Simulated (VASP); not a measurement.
# Nb (P6_3/mmc) in VASP: further runs, part 2 of 2

VASP 6.6.1. The steps go on from the part before.

## (3) Single point, PBE (18.69 Å³/atom)

File INCAR:

```
SYSTEM = Nb
ALGO = Normal
EDIFF = 1E-6
ENCUT = 520
GGA = PE
ISIF = 2
ISMEAR = -1
LASPH = .TRUE.
LCHARG = .FALSE.
LREAL = .FALSE.
LWAVE = .FALSE.
NBANDS = 34
NELM = 60
PREC = Accurate
SIGMA = 0.1
```

File KPOINTS:

```
k-points
0
G
  17 17 4
  0 0 0
```

File POSCAR:

```
Nb
1.0
    2.8660705980      0.0000000000      0.0000000000
   -1.4330352990      2.4820899469      0.0000000000
    0.0000000000      0.0000000000     10.5086643244
Nb
4
Direct
    1.0000000000      1.0000000000      1.0000000000
    1.0000000000      1.0000000000      0.5000000000
    0.3333333333      0.6666666667      0.2500000000
    0.6666666667      0.3333333333      0.7500000000
```

Potentials or basis: VASP PAW PBE potentials, release 64 (Nb_sv).

Run with:

```sh
$ cat potpaw_PBE.64/Nb_sv/POTCAR > POTCAR
$ mpirun -np 1 vasp_std > vasp.out
```

OUTCAR:

```text
SYSTEM = Nb
   EDIFF = 1E-6
   ENCUT = 520
   GGA = PE
   ISIF = 2
   ISMEAR = -1
   LASPH = .TRUE.
   LREAL = .FALSE.
   NELM = 60
   PREC = Accurate

 ion  position               nearest neighbor table
   1  0.000  0.000  0.000-
   2  0.000  0.000  0.500-
   3  0.333  0.667  0.250-
   4  0.667  0.333  0.750-

  LATTYP: Found a hexagonal cell.
 ALAT       =     2.8660705980
 C/A-ratio  =     3.6665755309

  Lattice vectors:

 A1 = (   2.8660705980,   0.0000000000,   0.0000000000)
 A2 = (  -1.4330352990,   2.4820899469,   0.0000000000)
 A3 = (   0.0000000000,   0.0000000000,  10.5086643244)

Analysis of symmetry for initial positions (statically):
=====================================================================
 Subroutine PRICEL returns:
 Original cell was already a primitive cell.

 Routine SETGRP: Setting up the symmetry group for a
 hexagonal supercell.

 Subroutine GETGRP returns: Found 24 space group operations
 (whereof 12 operations were pure point group operations)
 out of a pool of 24 trial point group operations.

The static configuration has the point symmetry D_3d.
 The point group associated with its full space group is D_6h.

Analysis of symmetry for dynamics (positions and initial velocities):
=====================================================================
 Subroutine PRICEL returns:
 Original cell was already a primitive cell.

 Routine SETGRP: Setting up the symmetry group for a
 hexagonal supercell.

 Subroutine GETGRP returns: Found 24 space group operations
 (whereof 12 operations were pure point group operations)
 out of a pool of 24 trial point group operations.

[... 117 lines left out ...]
   NUPDOWN=      -1.0000    fix difference up-down
   EMIN   =  10.00;   EMAX   =-10.00  energy-range for DOS
   EFERMI =   0.00;   METHOD = LEGACY
   ISMEAR =    -1;   SIGMA  =   0.10  broadening in eV -4-tet -1-fermi 0-gaus
   EFERMI_NEDOS =   21; number of points for ismear=-14 and -15
   IALGO  =     38    algorithm
   IMIX   =      4    mixing-type and parameters
     AMIX     =   0.40;   BMIX     =  1.00
     AMIX_MAG =   1.60;   BMIX_MAG =  1.00
  volume/ion in A,a.u.               =      18.69       126.12
  Fermi-wavevector in a.u.,A,eV,Ry     =   1.450525  2.741095 28.626979  2.104024
  Thomas-Fermi vector in A             =   2.568127
   LORBIT       =      0    0 simple, 1 ext, 2 COOP (PROOUT), +10 PAW based schemes
   GGA     = PE    functional components
   LHFCALC =     F    Hartree Fock is set to
   AEXX    =    0.0000 exact exchange contribution
   IVDW    =     0    specifies the selected vdW correction
   LEPSILON=     F    determine dielectric tensor
   LRPA    =     F    only Hartree local field effects (RPA)
 non-spin polarized calculation
  energy-cutoff  :      520.00
  volume of cell :       74.76
 maximum number of plane-waves:      2055
 NGX is ok and might be reduce to    24

 number of electron      52.0000002 magnetization

 Free energy of the ion-electron system (eV)
  ---------------------------------------------------
  ext. energy  EPLUGINS =         0.00000000
  ---------------------------------------------------
  free energy    TOTEN  =       -39.80763332 eV

  energy without entropy =      -39.62927723  energy(sigma->0) =      -39.71845527

 E-fermi :  11.0019     XC(G=0): -12.2944

 val. band max:       11.0018259279   @ k =   0.1176   0.0588   0.5000
 cond. band min:      11.0044936489   @ k =   0.2353   0.1765   0.5000
 fundamental gap:      0.0026677211
 Fermi energy:        11.0018738329

 k-point     1 :       0.0000    0.0000    0.0000
  band No.  band energies     occupation
      1     -43.7352      2.00000
      2     -43.6873      2.00000
      3     -43.6604      2.00000
      4     -43.6117      2.00000
      5     -20.2017      2.00000
      6     -19.7716      2.00000
[... 877 lines left out ...]
     33      13.7960      0.00000
     34      14.7123      0.00000

 [... further k-points ...]

------------------------ aborting loop because EDIFF is reached ----------------------------------------

  FORCE on cell =-STRESS in cart. coord.  units (eV):
  Direction    XX          YY          ZZ          XY          YZ          ZX
  --------------------------------------------------------------------------------------
  -------------------------------------------------------------------------------------
  Total       -0.0984875     -0.0984875     -0.1896346      0.0000000      0.0000000      0.0000000
  in kB       -2.1107655     -2.1107655     -4.0642114      0.0000000      0.0000000      0.0000000
  external PRESSURE =      -2.7619141 kB  Pullay stress =       0.0000000 kB

 VOLUME and BASIS-vectors are now :
 -----------------------------------------------------------------------------
  energy-cutoff  :      520.00
  volume of cell :       74.76
      direct lattice vectors                 reciprocal lattice vectors
     2.866070598  0.000000000  0.000000000     0.348909758  0.201443143  0.000000000
    -1.433035299  2.482089947  0.000000000     0.000000000  0.402886286  0.000000000
     0.000000000  0.000000000 10.508664324     0.000000000  0.000000000  0.095159572

 POSITION                                       TOTAL-FORCE (eV/Angst)
 -----------------------------------------------------------------------------------
      0.00000      0.00000      0.00000         0.000000      0.000000     -0.000000
      0.00000      0.00000      5.25433         0.000000      0.000000     -0.000000
     -0.00000      1.65473      2.62717        -0.000000      0.000000      0.000000
      1.43304      0.82736      7.88150         0.000000     -0.000000      0.000000
 -----------------------------------------------------------------------------------
    total drift:                               -0.000000      0.000000     -0.000000

  FREE ENERGIE OF THE ION-ELECTRON SYSTEM (eV)
  ---------------------------------------------------
  free  energy   TOTEN  =       -39.8076333201 eV

  energy  without entropy=      -39.6292772279  energy(sigma->0) =      -39.71845527
```

OSZICAR:

```text
N       E                     dE             d eps       ncg     rms          rms(c)
DAV:   1     0.690822306471E+03    0.69082E+03   -0.28798E+04  6740   0.161E+03
DAV:   2     0.146645422354E+02   -0.67616E+03   -0.66131E+03  7670   0.671E+02
DAV:   3    -0.378802961728E+02   -0.52545E+02   -0.50539E+02 11664   0.133E+02
DAV:   4    -0.412524816920E+02   -0.33722E+01   -0.33010E+01 10992   0.316E+01
DAV:   5    -0.414746902200E+02   -0.22221E+00   -0.22104E+00 10960   0.755E+00    0.135E+01
DAV:   6    -0.399548793709E+02    0.15198E+01   -0.31351E+00  9392   0.137E+01    0.468E+00
DAV:   7    -0.397926377680E+02    0.16224E+00   -0.13623E+00 11288   0.807E+00    0.222E+00
DAV:   8    -0.398081235414E+02   -0.15486E-01   -0.31428E-01 10320   0.336E+00    0.182E+00
DAV:   9    -0.398091868607E+02   -0.10633E-02   -0.17549E-01 10954   0.292E+00    0.236E-01
DAV:  10    -0.398075960714E+02    0.15908E-02   -0.13625E-02 10112   0.953E-01    0.776E-02
DAV:  11    -0.398076316603E+02   -0.35589E-04   -0.10860E-03 10892   0.228E-01    0.381E-02
DAV:  12    -0.398076371646E+02   -0.55043E-05   -0.59701E-05 11452   0.660E-02    0.133E-02
DAV:  13    -0.398076334594E+02    0.37052E-05   -0.11398E-05 10406   0.314E-02    0.464E-03
DAV:  14    -0.398076333201E+02    0.13929E-06   -0.73125E-07  5554   0.680E-03
   1 F= -.39807633E+02 E0= -.39718455E+02  d E =-.178356E+00
```

stdout:

```text
POSCAR found type information on POSCAR Nb
 POSCAR found :  1 types and       4 ions
 scaLAPACK will be used
 LDA part: xc-table for (Slater+PW92), standard interpolation
 POSCAR, INCAR and KPOINTS ok, starting setup
 FFT: planning ... GRIDC
 FFT: planning ... GRID_SOFT
 FFT: planning ... GRID
 WAVECAR not read
 entering main loop
```

Run time: 1.7 min. Hardware: 1 thread of Intel Xeon 6975P-C (Granite Rapids), shared host; peak memory 0.32 GiB.

Results:

```yaml
Free_energy: -39.8076 eV
Pressure: -0.3 GPa
Band_gap_on_the_k_mesh: zero (bands 26 and 27 overlap by 1.44 eV)
```

Levels at points of the mesh, in eV from the Fermi level:
```tsv
k point	band 22	band 23	band 24	band 25	band 26	band 27	band 28	band 29	band 30	band 31
(0.00, 0.00, 0.00)	-1.24	-0.97	0.28	0.28	0.39	0.39	0.42	0.57	0.57	0.69
(0.00, 0.00, 0.50)	-1.14	-0.41	-0.41	0.35	0.35	0.35	0.35	0.60	0.60	0.60
```

## (4) Single point, PBE (19.44 Å³/atom)

This run uses another cell than the first one, of 19.44 Å³/atom.

File INCAR:

```
PREC     = Accurate       # precision mode
ENCUT    = 520            # plane-wave cutoff, eV
EDIFF    = 1E-7           # SCF threshold, eV
ISMEAR   = -1             # smearing method
SIGMA    = 0.1            # smearing width, eV
LREAL    = False          # projectors in reciprocal space
LASPH    = True           # aspherical terms in the spheres
NELM     = 80             # most SCF steps
ALGO     = Normal         # electronic algorithm
ISIF     = 2              # what is computed and relaxed
LWAVE    = False          # write WAVECAR
LCHARG   = False          # write CHGCAR
GGA      = PE             # functional
NBANDS   = 34             # bands
```

File KPOINTS:

```
regular mesh
0
Gamma
  17 17 4
```

File POSCAR:

```
Nb
1.0
    2.9037863784      0.0000000000      0.0000000000
   -1.4518931892      2.5147527709      0.0000000000
    0.0000000000      0.0000000000     10.6469520818
Nb
4
Direct
    1.0000000000      1.0000000000      1.0000000000
    1.0000000000      1.0000000000      0.5000000000
    0.3333333333      0.6666666667      0.2500000000
    0.6666666667      0.3333333333      0.7500000000
```

Run with:

```sh
$ cat potpaw_PBE.64/Nb_sv/POTCAR > POTCAR
$ mpirun -np 1 vasp_std > vasp.out
```

It took 1.8 min on 1 thread of Intel Xeon 6975P-C (Granite Rapids), shared host; peak memory 0.32 GiB.

Results (log left out):

- Free energy: -39.7483 eV
- Pressure: -6.1 GPa
- Band gap on the k mesh: zero (bands 26 and 27 overlap by 1.31 eV)

Stress tensor (GPa, compression positive):
```
-6.19  0.00  0.00
 0.00 -6.19  0.00
 0.00  0.00 -5.96
```

Levels at points of the mesh, in eV from the Fermi level:
```csv
k point,band 22,band 23,band 24,band 25,band 26,band 27,band 28,band 29,band 30,band 31
"(0.00, 0.00, 0.00)",-1.18,-0.90,0.29,0.29,0.33,0.40,0.40,0.56,0.56,0.68
"(0.00, 0.00, 0.50)",-1.06,-0.45,-0.45,0.36,0.36,0.36,0.36,0.60,0.60,0.60
```

Caveat: the cell stands under tension.

## (5) Single point, PBE (20.18 Å³/atom)

This run uses another cell than the first one, of 20.18 Å³/atom.

INCAR: that of step 4 with these lines changed.

```diff
@@ -2,3 +2,3 @@
 ENCUT    = 520            # plane-wave cutoff, eV
-EDIFF    = 1E-7           # SCF threshold, eV
+EDIFF    = 1E-6           # SCF threshold, eV
 ISMEAR   = -1             # smearing method
@@ -7,3 +7,3 @@
 LASPH    = True           # aspherical terms in the spheres
-NELM     = 80             # most SCF steps
+NELM     = 60             # most SCF steps
 ALGO     = Normal         # electronic algorithm
```

KPOINTS is that of step 4.

File POSCAR:

```
Nb
1.0
    2.9405470705      0.0000000000      0.0000000000
   -1.4702735352      2.5465884640      0.0000000000
    0.0000000000      0.0000000000     10.7817379358
Nb
4
Direct
    1.0000000000      1.0000000000      1.0000000000
    1.0000000000      1.0000000000      0.5000000000
    0.3333333333      0.6666666667      0.2500000000
    0.6666666667      0.3333333333      0.7500000000
```

Run with:

```sh
$ cat potpaw_PBE.64/Nb_sv/POTCAR > POTCAR
$ mpirun -np 1 vasp_std > vasp.out
```

It took 94 s on 1 thread of Intel Xeon 6975P-C (Granite Rapids), shared host; peak memory 0.33 GiB.

It converged, with:

* Free energy: -39.5894 eV
* Pressure: -11.0 GPa
* Band gap on the k mesh: zero (bands 26 and 27 overlap by 1.19 eV)

Stress tensor (GPa, compression positive):
```
-11.19   0.00   0.00
  0.00 -11.19   0.00
  0.00   0.00 -10.53
```

Levels at points of the mesh, in eV from the Fermi level:
| k point | band 23 | band 24 | band 25 | band 26 | band 27 | band 28 | band 29 | band 30 |
| --- | --- | --- | --- | --- | --- | --- | --- | --- |
| (0.00, 0.00, 0.00) | -0.84 | 0.25 | 0.30 | 0.30 | 0.40 | 0.40 | 0.56 | 0.56 |
| (0.00, 0.00, 0.50) | -0.48 | -0.48 | 0.37 | 0.37 | 0.37 | 0.37 | 0.59 | 0.59 |

Caveat: the cell stands under tension.

## (6) The runs side by side

```csv
cell,gap on the mesh (eV),pressure (GPa)
"a = 2.866, b = 2.866, c = 10.509 Å, angles 90.0, 90.0, 120.0°, 4 atoms",none,-0.3
"a = 2.904, b = 2.904, c = 10.647 Å, angles 90.0, 90.0, 120.0°, 4 atoms",none,-6.1
"a = 2.941, b = 2.941, c = 10.782 Å, angles 90.0, 90.0, 120.0°, 4 atoms",none,-11.0
```

Alike in all rows: task single point; level PBE; potentials or basis VASP PAW PBE potentials, release 64 (Nb_sv); no spin polarisation; k mesh 17 × 17 × 4; cutoff (eV) 520; smearing fermi-dirac 0.1 eV.

Caveats: the cell stands under tension (at least some runs).

Absolute energies hang on the potentials; compare differences alone.
